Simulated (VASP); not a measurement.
Here is a VASP 6.6.1 calculation.

Contents of INCAR:

```
SYSTEM = BiAs
PREC = Accurate
ENCUT = 520
EDIFF = 1E-6
ISMEAR = -1
SIGMA = 0.03
LREAL = .FALSE.
LASPH = .TRUE.
NELM = 60
ALGO = Normal
ISIF = 2
LWAVE = .FALSE.
LCHARG = .FALSE.
GGA = PE
NBANDS = 17
```

The input KPOINTS:

```
regular mesh
0
G
  10 10 10
  0 0 0
```

The input POSCAR:

```
BiAs
1.0
    0.0000000000      3.3528526290      3.3528526290
    3.3528526290      0.0000000000      3.3528526290
    3.3528526290      3.3528526290      0.0000000000
Bi As
1 1
Direct
    0.0000000000      0.0000000000      0.0000000000
    0.2500000000      0.2500000000      0.2500000000
```

Potentials or basis: VASP PAW PBE potentials, release 64 (Bi_d, As).

Run with:

```sh
$ cat potpaw_PBE.64/Bi_d/POTCAR potpaw_PBE.64/As/POTCAR > POTCAR
$ mpirun -np 1 vasp_std > vasp.out
```

Estimate the band gap on the k mesh.

zero (bands 10 and 11 overlap by 0.74 eV).

Predict the pressure.

0.0 GPa.

Caveat: spin-orbit coupling is left out, which moves the levels of the heavy elements.

Time and hardware: the PBE single point behind this (2 atoms in its input) took 85 s of wall time on one MPI rank of Intel Xeon (Emerald Rapids). The host was shared, so the time is rough.
